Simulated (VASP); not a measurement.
Set up this calculation in VASP 6.6.1, as the native input.

| Item | Value |
| --- | --- |
| Task | single point |
| Functional | LDA |
| Potentials or basis | VASP PAW LDA potentials, release 64 (Al, N) |
| Cutoff | 600 eV |
| k mesh | 15 × 15 × 8 |
| Occupations | gaussian, width 0.02 eV |
| Spin | no spin polarisation |
| Dipole correction | no |
| Further INCAR settings | ALGO = Normal; EDIFF = 1e-06; NBANDS = 16 |

The structure of AlN lies in POSCAR:

```
AlN
1.0
    2.9608313492      0.0000000000      0.0000000000
   -1.4804156746      2.5641551647      0.0000000000
    0.0000000000      0.0000000000      4.6514502681
Al N
2 2
Direct
    0.3333333333      0.6666666667     -0.0038513126
    0.6666666667      0.3333333333      0.4961486874
    0.3333333333      0.6666666667      0.3838513126
    0.6666666667      0.3333333333      0.8838513126
```

These files were run (other wordings do the same):

INCAR

```
SYSTEM = AlN
PREC = Accurate
ENCUT = 600
EDIFF = 1E-6
ISMEAR = 0
SIGMA = 0.02
LREAL = .FALSE.
LASPH = .TRUE.
NELM = 120
ALGO = Normal
ISIF = 2
LWAVE = .FALSE.
LCHARG = .FALSE.
GGA = CA
NBANDS = 16
GGA_COMPAT = .FALSE.
```

KPOINTS

```
Automatic mesh
0
G
  15 15 8
  0 0 0
```

Potentials or basis: VASP PAW LDA potentials, release 64 (Al, N).

Command:

```bash
$ cat potpaw_LDA.64/Al/POTCAR potpaw_LDA.64/N/POTCAR > POTCAR
$ mpirun -np 1 vasp_std > vasp.out
```

Results of the run:

```
Pressure               : 41.3 GPa
Band gap on the k mesh : 4.89 eV (least direct gap 5.63 eV)
```

Caveat: the cell stands under pressure.

Wall time 44 s on 1 thread of Intel Xeon 8481C, on a shared host, peak memory 0.19 GiB.
